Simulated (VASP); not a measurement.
# CoO (P6_3/mmc) in VASP: further runs

Runs on CoO. Level: r2SCAN. Tasks: single point.

Everything below comes from runs of VASP 6.6.1. Logs are shortened: lines on timing, memory, paths and dates and some standing lists are left out, and cuts for length are marked.

**1. The cell of the first run**

The structure is hexagonal, space group P6_3/mmc (No. 194). Conventional cell: a = 2.812 Å, b = 2.812 Å, c = 5.018 Å, α = 90.00°, β = 90.00°, γ = 120.00°. Within 2.7 Å of Co (site symmetry -3m) lie 6 O at 2.05 Å and 2 Co at 2.51 Å. Within 2.7 Å of O (site symmetry -6m2) lie 6 Co at 2.05 Å.

**2. Single point, r2SCAN**

Contents of POSCAR:

```
CoO
1.0
    2.8124637417      0.0000000000      0.0000000000
   -1.4062318708      2.4356650476      0.0000000000
    0.0000000000      0.0000000000      5.0182079781
Co O
2 2
Direct
    0.0000000000      0.0000000000      0.0000000000
    0.0000000000      0.0000000000      0.5000000000
    0.3333333333      0.6666666667      0.2500000000
    0.6666666667      0.3333333333      0.7500000000
```

Contents of INCAR.step1:

```
SYSTEM = CoO
  PREC = Accurate
  ENCUT = 520
  ISMEAR = 0
  SIGMA = 0.1
  LREAL = .False.
  LASPH = .True.
  NELM = 60
  NBANDS = 23
  GGA = PE
  ALGO = Normal
  EDIFF = 1E-4
  LWAVE = .True.
  LCHARG = .False.
```

Contents of INCAR.step2:

```
SYSTEM = CoO
  PREC = Accurate
  ENCUT = 520
  EDIFF = 1E-7
  ISMEAR = 0
  SIGMA = 0.1
  LREAL = .False.
  LASPH = .True.
  NELM = 60
  ALGO = Normal
  ISIF = 2
  LWAVE = .False.
  LCHARG = .True.
  METAGGA = R2SCAN
  LMIXTAU = .True.
  LELF = .True.
  LVHAR = .True.
  NBANDS = 23
  ISTART = 1
```

Contents of KPOINTS:

```
regular mesh
0
Gamma
  18 18 8
  0 0 0
```

Potentials or basis: VASP PAW PBE potentials, release 64 (Co, O).

On the command line:

```sh
> cat potpaw_PBE.64/Co/POTCAR potpaw_PBE.64/O/POTCAR > POTCAR
> cp INCAR.step1 INCAR
> mpirun -np 1 vasp_std > vasp.out
> cp INCAR.step2 INCAR
> mpirun -np 1 vasp_std > vasp.out
```

OUTCAR:

```text
SYSTEM = CoO
   PREC = Accurate
   ENCUT = 520
   EDIFF = 1E-7
   ISMEAR = 0
   LREAL = .False.
   LASPH = .True.
   NELM = 60
   ISIF = 2
   METAGGA = R2SCAN
   ISTART = 1

 ion  position               nearest neighbor table
   1  0.000  0.000  0.000-   3 2.05   4 2.05   4 2.05   3 2.05   4 2.05   3 2.05   2 2.51   2 2.51

   2  0.000  0.000  0.500-   3 2.05   4 2.05   4 2.05   3 2.05   4 2.05   3 2.05   1 2.51   1 2.51

   3  0.333  0.667  0.250-   1 2.05   2 2.05   1 2.05   2 2.05   1 2.05   2 2.05
   4  0.667  0.333  0.750-   1 2.05   2 2.05   1 2.05   2 2.05   1 2.05   2 2.05

  LATTYP: Found a hexagonal cell.
 ALAT       =     2.8124637417
 C/A-ratio  =     1.7842747281

  Lattice vectors:

 A1 = (   2.8124637417,   0.0000000000,   0.0000000000)
 A2 = (  -1.4062318708,   2.4356650476,   0.0000000000)
 A3 = (   0.0000000000,   0.0000000000,   5.0182079781)

Analysis of symmetry for initial positions (statically):
=====================================================================
 Subroutine PRICEL returns:
 Original cell was already a primitive cell.

 Routine SETGRP: Setting up the symmetry group for a
 hexagonal supercell.

 Subroutine GETGRP returns: Found 24 space group operations
 (whereof 12 operations were pure point group operations)
 out of a pool of 24 trial point group operations.

The static configuration has the point symmetry D_3d.
 The point group associated with its full space group is D_6h.

Analysis of symmetry for dynamics (positions and initial velocities):
=====================================================================
 Subroutine PRICEL returns:
 Original cell was already a primitive cell.

 Routine SETGRP: Setting up the symmetry group for a
 hexagonal supercell.

 Subroutine GETGRP returns: Found 24 space group operations
 (whereof 12 operations were pure point group operations)
 out of a pool of 24 trial point group operations.

The dynamic configuration has the point symmetry D_3d.
 The point group associated with its full space group is D_6h.

 Subroutine INISYM returns: Found 24 space group operations
 (whereof 12 operations are pure point group operations),
 and found     1 'primitive' translations

----------------------------------------------------------------------------------------

                                     Primitive cell
[... 93 lines left out ...]
   ENCUT  =  520.0 eV  38.22 Ry    6.18 a.u.   5.23  5.23  9.33*2*pi/ulx,y,z
   NELM   =     60;   NELMIN=  2; NELMDL=  0     # of ELM steps
   EDIFF  = 0.1E-06   stopping-criterion for ELM
   LREAL  =      F    real-space projection
   EDIFFG = 0.1E-05   stopping-criterion for IOM
   NSW    =      0    number of steps for IOM
   IBRION =     -1    ionic relax: 0-MD 1-quasi-New 2-CG
   NFREE  =      0    steps in history (QN), initial steepest desc. (CG)
   ISIF   =      2    stress and relaxation
   ISYM   =      2    0-nonsym 1-usesym 2-fastsym
   POTIM  = 0.5000    time-step for ionic-motion
   TEBEG  =    0.0;   TEEND  =   0.0 temperature during run
   PSTRESS=    0.0 pullay stress
   NELECT =      30.0000    total number of electrons
   NUPDOWN=      -1.0000    fix difference up-down
   EMIN   =  10.00;   EMAX   =-10.00  energy-range for DOS
   EFERMI =   0.00;   METHOD = LEGACY
   ISMEAR =     0;   SIGMA  =   0.10  broadening in eV -4-tet -1-fermi 0-gaus
   EFERMI_NEDOS =   21; number of points for ismear=-14 and -15
   IALGO  =     38    algorithm
   IMIX   =      4    mixing-type and parameters
     AMIX     =   0.40;   BMIX     =  1.00
     AMIX_MAG =   1.60;   BMIX_MAG =  1.00
  volume/ion in A,a.u.               =       8.59        57.99
  Fermi-wavevector in a.u.,A,eV,Ry     =   1.564459  2.956399 33.300696  2.447532
  Thomas-Fermi vector in A             =   2.667080
   LORBIT       =      0    0 simple, 1 ext, 2 COOP (PROOUT), +10 PAW based schemes
   METAGGA = R2SCAN    functional components
   LHFCALC =     F    Hartree Fock is set to
   AEXX    =    0.0000 exact exchange contribution
   IVDW    =     0    specifies the selected vdW correction
   LEPSILON=     F    determine dielectric tensor
   LRPA    =     F    only Hartree local field effects (RPA)
 non-spin polarized calculation
 Gauss-broadening in eV      SIGMA  =   0.10
  energy-cutoff  :      520.00
  volume of cell :       34.38
 maximum number of plane-waves:       942
 NGX is ok and might be reduce to    24
   NGX = 11   NGY = 11   NGZ = 19

 number of electron      29.9999997 magnetization

 Free energy of the ion-electron system (eV)
  ---------------------------------------------------
  ext. energy  EPLUGINS =         0.00000000
  ---------------------------------------------------
  free energy    TOTEN  =       -40.64018899 eV

  energy without entropy =      -40.62055910  energy(sigma->0) =      -40.63037404

 E-fermi :   9.6300     XC(G=0): -13.8618

 val. band max:        9.6275568373   @ k =   0.2222  -0.0000   0.3750
 cond. band min:       9.6305064141   @ k =   0.0000   0.0000   0.3750
 fundamental gap:      0.0029495768
 Fermi energy:         9.6299826100

 k-point     1 :       0.0000    0.0000    0.0000
  band No.  band energies     occupation
      1     -13.2608      2.00000
      2     -12.0477      2.00000
      3      -0.0803      2.00000
      4       3.3608      2.00000
      5       3.3608      2.00000
      6       4.8348      2.00000
[... 613 lines left out ...]
     22      20.5496      0.00000
     23      22.1154      0.00000

 [... further k-points ...]

------------------------ aborting loop because EDIFF is reached ----------------------------------------

  FORCE on cell =-STRESS in cart. coord.  units (eV):
  Direction    XX          YY          ZZ          XY          YZ          ZX
  --------------------------------------------------------------------------------------
  -------------------------------------------------------------------------------------
  Total       -1.0280618     -1.0280618     -1.0488899     -0.0000000      0.0000000     -0.0000000
  in kB      -47.9155715    -47.9155715    -48.8863183     -0.0000000      0.0000000     -0.0000000
  external PRESSURE =     -48.2391538 kB  Pullay stress =       0.0000000 kB

 VOLUME and BASIS-vectors are now :
 -----------------------------------------------------------------------------
  energy-cutoff  :      520.00
  volume of cell :       34.38
      direct lattice vectors                 reciprocal lattice vectors
     2.812463742  0.000000000  0.000000000     0.355560139  0.205282742  0.000000000
    -1.406231871  2.435665048  0.000000000     0.000000000  0.410565484  0.000000000
     0.000000000  0.000000000  5.018207978     0.000000000  0.000000000  0.199274323

 POSITION                                       TOTAL-FORCE (eV/Angst)
 -----------------------------------------------------------------------------------
      0.00000      0.00000      0.00000        -0.000000      0.000000     -0.000000
      0.00000      0.00000      2.50910        -0.000000      0.000000     -0.000000
     -0.00000      1.62378      1.25455         0.000000      0.000000      0.000000
      1.40623      0.81189      3.76366         0.000000     -0.000000     -0.000000
 -----------------------------------------------------------------------------------
    total drift:                               -0.000000      0.000000     -0.000000

  FREE ENERGIE OF THE ION-ELECTRON SYSTEM (eV)
  ---------------------------------------------------
  free  energy   TOTEN  =       -40.6401889859 eV

  energy  without entropy=      -40.6205591014  energy(sigma->0) =      -40.63037404
```

It took 9.3 min on 1 thread of Intel Xeon Platinum 8259CL at 2.50GHz (Skylake/Cascade Lake), shared host; peak memory 0.26 GiB.

What came out:

```
Free energy            : -40.6402 eV
Pressure               : -4.8 GPa
Band gap on the k mesh : zero (bands 15 and 16 overlap by 1.12 eV)
```

Stress tensor (GPa, compression positive):
```
-4.79  0.00  0.00
 0.00 -4.79  0.00
 0.00  0.00 -4.89
```

Caveat: the cell stands under tension; the PAW data sets were made with another functional, which shifts forces and pressure a little; the run has no spin polarisation; semilocal functionals often make such compounds metallic where correlation or magnetic order opens a gap, which also shifts bond lengths.

**3. Single point, r2SCAN**

This run uses another cell than the first one, of 9.34 Å³/atom.

Contents of POSCAR:

```
CoO
1.0
    2.8917294399      0.0000000000      0.0000000000
   -1.4458647199      2.5043111559      0.0000000000
    0.0000000000      0.0000000000      5.1596397602
Co O
2 2
Direct
    0.0000000000      0.0000000000      0.0000000000
    0.0000000000      0.0000000000      0.5000000000
    0.3333333333      0.6666666667      0.2500000000
    0.6666666667      0.3333333333      0.7500000000
```

Contents of INCAR.step1:

```
SYSTEM = CoO
PREC = Accurate
ENCUT = 520
ISMEAR = 0
SIGMA = 0.1
LREAL = .FALSE.
LASPH = .TRUE.
NELM = 100
NBANDS = 23
GGA = PE
ALGO = Normal
EDIFF = 1E-4
LWAVE = .TRUE.
LCHARG = .FALSE.
```

Contents of INCAR.step2:

```
SYSTEM = CoO
PREC = Accurate
ENCUT = 520
EDIFF = 1E-6
ISMEAR = 0
SIGMA = 0.1
LREAL = .FALSE.
LASPH = .TRUE.
NELM = 100
ALGO = Normal
ISIF = 2
LWAVE = .FALSE.
LCHARG = .FALSE.
METAGGA = R2SCAN
LMIXTAU = .TRUE.
NBANDS = 23
ISTART = 1
```

Contents of KPOINTS:

```
Automatic mesh
0
G
  18 18 8
  0 0 0
```

Potentials or basis: VASP PAW PBE potentials, release 64 (Co, O).

On the command line:

```sh
> cat potpaw_PBE.64/Co/POTCAR potpaw_PBE.64/O/POTCAR > POTCAR
> cp INCAR.step1 INCAR
> mpirun -np 1 vasp_std > vasp.out
> cp INCAR.step2 INCAR
> mpirun -np 1 vasp_std > vasp.out
```

Wall time 9.1 min (1 thread of Intel Xeon Platinum 8259CL at 2.50GHz (Skylake/Cascade Lake), shared host); peak memory 0.27 GiB.

The run converged. Its results:

```yaml
Free_energy: -40.3930 eV
Pressure: -20.8 GPa
Band_gap_on_the_k_mesh: zero (bands 15 and 16 overlap by 1.00 eV)
```

Stress tensor (GPa, compression positive):
```
-19.40   0.00   0.00
  0.00 -19.40   0.00
  0.00   0.00 -23.60
```

Levels at points of the mesh, in eV from the Fermi level:
```tsv
k point	band 12	band 13	band 14	band 15	band 16	band 17	band 18	band 19
(0.00, 0.00, 0.00)	-1.71	-1.71	-0.51	-0.51	-0.43	1.32	1.32	1.68
(0.50, 0.00, 0.00)	-0.90	-0.89	-0.53	-0.42	-0.07	1.47	1.56	6.46
(0.00, 0.00, 0.50)	-1.61	-1.61	-1.61	0.44	0.44	0.44	0.44	4.30
(0.50, 0.00, 0.50)	-0.90	-0.85	-0.85	0.51	0.51	0.75	0.75	6.61
```

Caveat: the cell stands under tension; the PAW data sets were made with another functional, which shifts forces and pressure a little; the run has no spin polarisation; semilocal functionals often make such compounds metallic where correlation or magnetic order opens a gap, which also shifts bond lengths. Spin polarisation is off, so any magnetic state and its effect on volume and gap are missing.

**4. Single point, r2SCAN**

This run uses another cell than the first one, of 9.71 Å³/atom.

Contents of POSCAR:

```
CoO
1.0
    2.9297828754      0.0000000000      0.0000000000
   -1.4648914377      2.5372663977      0.0000000000
    0.0000000000      0.0000000000      5.2275375434
Co O
2 2
Direct
    0.0000000000      0.0000000000      0.0000000000
    0.0000000000      0.0000000000      0.5000000000
    0.3333333333      0.6666666667      0.2500000000
    0.6666666667      0.3333333333      0.7500000000
```

Contents of INCAR.step1:

```
PREC = Accurate
ENCUT = 520
ISMEAR = 0
SIGMA = 0.1
LREAL = False
LASPH = True
NELM = 100
NBANDS = 23
GGA = PE
ALGO = Normal
EDIFF = 1E-4
LWAVE = True
LCHARG = False
```

Contents of INCAR.step2:

```
PREC = Accurate
ENCUT = 520
EDIFF = 1E-6
ISMEAR = 0
SIGMA = 0.1
LREAL = False
LASPH = True
NELM = 100
ALGO = Normal
ISIF = 2
LWAVE = False
LCHARG = False
METAGGA = R2SCAN
LMIXTAU = True
NBANDS = 23
ISTART = 1
```

Contents of KPOINTS:

```
regular mesh
0
Gamma
  18 18 8
```

Potentials or basis: VASP PAW PBE potentials, release 64 (Co, O).

On the command line:

```sh
> cat potpaw_PBE.64/Co/POTCAR potpaw_PBE.64/O/POTCAR > POTCAR
> cp INCAR.step1 INCAR
> mpirun -np 1 vasp_std > vasp.out
> cp INCAR.step2 INCAR
> mpirun -np 1 vasp_std > vasp.out
```

OUTCAR:

```text
PREC = Accurate
   ENCUT = 520
   EDIFF = 1E-6
   ISMEAR = 0
   LREAL = False
   LASPH = True
   NELM = 100
   ISIF = 2
   METAGGA = R2SCAN
   ISTART = 1

 ion  position               nearest neighbor table
   1  0.000  0.000  0.000-   3 2.14   4 2.14   4 2.14   3 2.14   4 2.14   3 2.14   2 2.61   2 2.61

   2  0.000  0.000  0.500-   3 2.14   4 2.14   4 2.14   3 2.14   4 2.14   3 2.14   1 2.61   1 2.61

   3  0.333  0.667  0.250-   1 2.14   2 2.14   1 2.14   2 2.14   1 2.14   2 2.14
   4  0.667  0.333  0.750-   1 2.14   2 2.14   1 2.14   2 2.14   1 2.14   2 2.14

  LATTYP: Found a hexagonal cell.
 ALAT       =     2.9297828754
 C/A-ratio  =     1.7842747281

  Lattice vectors:

 A1 = (   2.9297828754,   0.0000000000,   0.0000000000)
 A2 = (  -1.4648914377,   2.5372663977,   0.0000000000)
 A3 = (   0.0000000000,   0.0000000000,   5.2275375434)

Analysis of symmetry for initial positions (statically):
=====================================================================
 Subroutine PRICEL returns:
[... 175 lines left out ...]

  energy without entropy =      -40.14897336  energy(sigma->0) =      -40.16179349

 E-fermi :   7.7143     XC(G=0): -13.0627

 val. band max:        7.7094435126   @ k =   0.1667   0.1111   0.5000
 cond. band min:       7.7147271752   @ k =   0.2778   0.2222   0.0000
 fundamental gap:      0.0052836626
 Fermi energy:         7.7142958404

 k-point     1 :       0.0000    0.0000    0.0000
  band No.  band energies     occupation
      1     -13.9205      2.00000
      2     -12.9887      2.00000
      3      -0.7552      2.00000
      4       2.3933      2.00000
      5       2.3933      2.00000
      6       3.6023      2.00000
[... 613 lines left out ...]
     22      17.9945      0.00000
     23      19.3960      0.00000

 [... further k-points ...]

------------------------ aborting loop because EDIFF is reached ----------------------------------------

  FORCE on cell =-STRESS in cart. coord.  units (eV):
  Direction    XX          YY          ZZ          XY          YZ          ZX
  --------------------------------------------------------------------------------------
  -------------------------------------------------------------------------------------
  Total       -5.9066470     -5.9066470     -7.2963976      0.0000000     -0.0000000      0.0000000
  in kB     -243.5302609   -243.5302609   -300.8294933      0.0000000     -0.0000000      0.0000000
  external PRESSURE =    -262.6300050 kB  Pullay stress =       0.0000000 kB

 VOLUME and BASIS-vectors are now :
 -----------------------------------------------------------------------------
  energy-cutoff  :      520.00
  volume of cell :       38.86
      direct lattice vectors                 reciprocal lattice vectors
     2.929782875  0.000000000  0.000000000     0.341322222  0.197062477  0.000000000
    -1.464891438  2.537266398  0.000000000     0.000000000  0.394124953  0.000000000
     0.000000000  0.000000000  5.227537543     0.000000000  0.000000000  0.191294657

 POSITION                                       TOTAL-FORCE (eV/Angst)
 -----------------------------------------------------------------------------------
      0.00000      0.00000      0.00000         0.000000      0.000000      0.000000
      0.00000      0.00000      2.61377         0.000000      0.000000      0.000000
     -0.00000      1.69151      1.30688        -0.000000      0.000000      0.000000
      1.46489      0.84576      3.92065         0.000000     -0.000000     -0.000000
 -----------------------------------------------------------------------------------
    total drift:                               -0.000000      0.000000     -0.000000

  FREE ENERGIE OF THE ION-ELECTRON SYSTEM (eV)
  ---------------------------------------------------
  free  energy   TOTEN  =       -40.1746136291 eV

  energy  without entropy=      -40.1489733581  energy(sigma->0) =      -40.16179349
```

OSZICAR.step1:

```text
N       E                     dE             d eps       ncg     rms          rms(c)
DAV:   1     0.239789257047E+03    0.23979E+03   -0.14138E+04  8614   0.160E+03
DAV:   2    -0.560863636398E+01   -0.24540E+03   -0.22378E+03  8993   0.346E+02
DAV:   3    -0.291579315050E+02   -0.23549E+02   -0.22392E+02 10085   0.123E+02
DAV:   4    -0.297119449825E+02   -0.55401E+00   -0.55180E+00  9639   0.201E+01
DAV:   5    -0.297299828470E+02   -0.18038E-01   -0.18036E-01 11473   0.334E+00    0.174E+01
DAV:   6    -0.303824991944E+02   -0.65252E+00   -0.31549E+01 11552   0.875E+01    0.245E+01
DAV:   7    -0.253333348936E+02    0.50492E+01   -0.25497E+01  9966   0.837E+01    0.636E+00
DAV:   8    -0.252887355472E+02    0.44599E-01   -0.19872E+00 11422   0.168E+01    0.224E+00
DAV:   9    -0.252898070058E+02   -0.10715E-02   -0.12802E-01  9393   0.341E+00    0.810E-01
DAV:  10    -0.252799884685E+02    0.98185E-02   -0.19221E-02 11858   0.275E+00    0.176E-01
DAV:  11    -0.252803986320E+02   -0.41016E-03   -0.29507E-03 10776   0.453E-01    0.953E-02
DAV:  12    -0.252803332542E+02    0.65378E-04   -0.10217E-04  6120   0.142E-01
   1 F= -.25280333E+02 E0= -.25256563E+02  d E =-.475411E-01
```

Wall time 9.3 min (1 thread of Intel Xeon Platinum 8259CL at 2.50GHz (Skylake/Cascade Lake), shared host); peak memory 0.28 GiB.

Results:

```
Free energy            : -40.1746 eV
Pressure               : -26.3 GPa
Band gap on the k mesh : zero (bands 15 and 16 overlap by 0.97 eV)
```

Stress tensor (GPa, compression positive):
```
-24.35   0.00   0.00
  0.00 -24.35   0.00
  0.00   0.00 -30.08
```

Levels at points of the mesh, in eV from the Fermi level:
```tsv
k point	band 11	band 12	band 13	band 14	band 15	band 16	band 17	band 18	band 19	band 20
(0.00, 0.00, 0.00)	-1.79	-1.62	-1.62	-0.46	-0.46	-0.44	1.27	1.27	1.49	6.27
(0.50, 0.00, 0.00)	-0.93	-0.87	-0.86	-0.53	-0.38	-0.10	1.41	1.50	6.35	8.87
(0.00, 0.00, 0.50)	-1.53	-1.53	-1.53	-1.53	0.44	0.44	0.44	0.44	4.09	4.09
(0.50, 0.00, 0.50)	-0.87	-0.87	-0.83	-0.83	0.50	0.50	0.70	0.70	6.47	6.47
```

Caveat: the stress differs along the axes, from -30 to -24 GPa; the PAW data sets were made with another functional, which shifts forces and pressure a little; the run has no spin polarisation; semilocal functionals often make such compounds metallic where correlation or magnetic order opens a gap, which also shifts bond lengths. With open d or f shells a metallic result of r2SCAN can be an artefact of self-interaction; +U or a hybrid may open a gap.

**5. Overview**

```tsv
cell	gap on the mesh (eV)	pressure (GPa)
a = 2.812, b = 2.812, c = 5.018 Å, angles 90.0, 90.0, 120.0°, 4 atoms	none	-4.8
a = 2.892, b = 2.892, c = 5.160 Å, angles 90.0, 90.0, 120.0°, 4 atoms	none	-20.8
a = 2.930, b = 2.930, c = 5.228 Å, angles 90.0, 90.0, 120.0°, 4 atoms	none	-26.3
```

Alike in all rows: task single point; level r2SCAN; potentials or basis VASP PAW PBE potentials, release 64 (Co, O); no spin polarisation; k mesh 18 × 18 × 8; cutoff (eV) 520; smearing gaussian 0.1 eV.

Caveats: the PAW data sets were made with another functional, which shifts forces and pressure a little; the run has no spin polarisation; semilocal functionals often make such compounds metallic where correlation or magnetic order opens a gap, which also shifts bond lengths; the cell stands under tension (at least some runs); the stress differs along the axes, from -30 to -24 GPa (at least some runs).

Total energies depend on the potentials used, so only differences within one code and one set of settings carry meaning.
